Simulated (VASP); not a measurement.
A run of VASP 6.6.1 is set up as follows.

File INCAR:

```
SYSTEM = Si23BHO48
PREC = Accurate
ENCUT = 520
EDIFF = 1E-6
ISMEAR = -1
SIGMA = 0.05
LREAL = Auto
LASPH = .TRUE.
NELM = 120
ALGO = Normal
ISIF = 2
LWAVE = .FALSE.
LCHARG = .FALSE.
GGA = PS
ISYM = 0
NBANDS = 234
GGA_COMPAT = .FALSE.
```

KPOINTS

```
Automatic mesh
0
Gamma
  1 1 1
  0.25 0.25 0.25
```

POSCAR

```
Si23BHO48
1.0
    9.9016390000      0.0000000000      0.0000000000
   -4.9508190000      8.5750710000      0.0000000000
    0.0000000000      0.0000000000     10.8858800000
Si B O H
23 1 48 1
Direct
    0.2353260000      0.9973250000      0.1697500000
    0.2359510000      0.0068950000      0.6615580000
    0.2339940000      0.4936150000      0.1664230000
    0.2289240000      0.4923240000      0.6658070000
    0.7386900000      0.0007930000      0.1699130000
    0.7314990000      0.9981930000      0.6657590000
    0.7389070000      0.4996210000      0.1610350000
    0.7391160000      0.5014620000      0.6686370000
    0.0017050000      0.2295490000      0.3414030000
    0.9979740000      0.2306940000      0.8344480000
    0.9966540000      0.7315930000      0.3333550000
    0.0038810000      0.7433000000      0.8315820000
    0.5027660000      0.2409560000      0.3297050000
    0.5014150000      0.2329360000      0.8339190000
    0.4976290000      0.7330010000      0.3343040000
    0.4971700000      0.7296890000      0.8310900000
    0.2630520000      0.2587090000      0.9984670000
    0.2635190000      0.7605160000      0.0026700000
    0.2613000000      0.7626240000      0.5007920000
    0.7632980000      0.2596680000      0.0023690000
    0.7611340000      0.2634330000      0.5001630000
    0.7648460000      0.7665240000      0.9978690000
    0.7602890000      0.7609060000      0.5011250000
    0.2093430000      0.2469770000      0.5213040000
    0.2034010000      0.1253290000      0.1039440000
    0.2109280000      0.1418440000      0.6028460000
    0.1990420000      0.6225650000      0.1053960000
    0.2069070000      0.6308000000      0.6070740000
    0.7070580000      0.1346790000      0.1145500000
    0.7024880000      0.1320620000      0.6075360000
    0.7106370000      0.6344730000      0.1042720000
    0.7056550000      0.6325070000      0.6099010000
    0.3610960000      0.0771440000      0.2801760000
    0.3686810000      0.0758880000      0.7682760000
    0.3689700000      0.5727690000      0.2702920000
    0.3697790000      0.5682080000      0.7661160000
    0.8714130000      0.0692130000      0.2760480000
    0.8671540000      0.0710420000      0.7696410000
    0.8647120000      0.5695030000      0.2722350000
    0.8747560000      0.5792800000      0.7715970000
    0.4406790000      0.3196240000      0.4315530000
    0.4265280000      0.2889560000      0.9411350000
    0.4228420000      0.7912860000      0.4394080000
    0.4218050000      0.7826580000      0.9402960000
    0.9223620000      0.2913120000      0.4403940000
    0.9234300000      0.2805710000      0.9456860000
    0.9201890000      0.7894120000      0.4381840000
    0.9279300000      0.8001210000      0.9373810000
    0.1232280000      0.1936510000      0.4141860000
    0.1335550000      0.2020610000      0.8898020000
    0.1280100000      0.7016150000      0.3949550000
    0.1356320000      0.7150500000      0.8945550000
    0.6292610000      0.2048500000      0.3933980000
    0.6303340000      0.1984590000      0.8961710000
    0.6209330000      0.6909150000      0.3985640000
    0.6325980000      0.7044400000      0.8913510000
    0.0796430000      0.3587390000      0.2330710000
    0.0681010000      0.3705630000      0.7344180000
    0.0718130000      0.8629880000      0.2267020000
    0.0748210000      0.8746240000      0.7244640000
    0.5756010000      0.3619330000      0.2155770000
    0.5806450000      0.3693690000      0.7319360000
    0.5779870000      0.8668810000      0.2308200000
    0.5705850000      0.8657810000      0.7273430000
    0.2911820000      0.4202870000      0.0588470000
    0.2632350000      0.3999620000      0.5584750000
    0.3004140000      0.9220930000      0.0692960000
    0.2898940000      0.9259750000      0.5573790000
    0.7991920000      0.4279720000      0.0544680000
    0.7927870000      0.4268720000      0.5594150000
    0.7907860000      0.9271340000      0.0588220000
    0.7858050000      0.9236980000      0.5562930000
    0.4785190000      0.4310750000      0.4212480000
```

Potentials or basis: VASP PAW PBE potentials, release 64 (Si, B, O, H).

Run with:

```sh
$ cat potpaw_PBE.64/Si/POTCAR potpaw_PBE.64/B/POTCAR potpaw_PBE.64/O/POTCAR potpaw_PBE.64/H/POTCAR > POTCAR
$ mpirun -np 1 vasp_std > vasp.out
```

Problem. Predict the pressure.

Solution. 0.4 GPa.

Problem. What does it give for the band gap on the k mesh?

Solution. 6.31 eV.

Problem. Predict the largest force.

Solution. 0.129 eV/Å.

Stress tensor (GPa, compression positive):
```
 0.80  0.44 -0.48
 0.44  0.07 -0.22
-0.48 -0.22  0.34
```

Caveat: the PAW data sets were made with another functional, which shifts forces and pressure a little.

Time and hardware: the PBEsol single point behind this (73 atoms in its input) took 38 min (wall time) on one MPI rank of Intel Xeon Platinum 8375C (Ice Lake). The host was shared with other jobs.
